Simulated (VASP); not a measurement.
A run of VASP 6.6.1:

INCAR

```
PREC = Accurate
ENCUT = 500
EDIFF = 1E-6
ISMEAR = 0
SIGMA = 0.05
LREAL = F
LASPH = T
NELM = 120
ALGO = Normal
ISIF = 2
LWAVE = F
LCHARG = F
GGA = PS
NBANDS = 21
GGA_COMPAT = F
```

The input KPOINTS:

```
regular mesh
0
Gamma
  6 6 6
```

POSCAR

```
K2Pt
1.0
    0.0000000000      3.9705362970      3.7814631400
    3.9705362970      0.0000000000      3.7814631400
    3.9705362970      3.9705362970      0.0000000000
K Pt
2 1
Direct
    0.7500000000      0.7500000000      0.7500000000
    0.2500000000      0.2500000000      0.2500000000
    0.0000000000      0.0000000000      0.0000000000
```

Potentials or basis: VASP PAW PBE potentials, release 64 (K_sv, Pt).

Command:

```bash
$ cat potpaw_PBE.64/K_sv/POTCAR potpaw_PBE.64/Pt/POTCAR > POTCAR
$ mpirun -np 1 vasp_std > vasp.out
```

Hardware: 1 thread of Intel(R) Xeon(R) Processor (Emerald Rapids), on a shared host.

Question: Estimate the wall time of this run.

Answer: Run time: 55 s on 1 thread of Intel(R) Xeon(R) Processor (Emerald Rapids) (shared host), peak memory 0.28 GiB. Counts: scf iterations 14, k points 30.
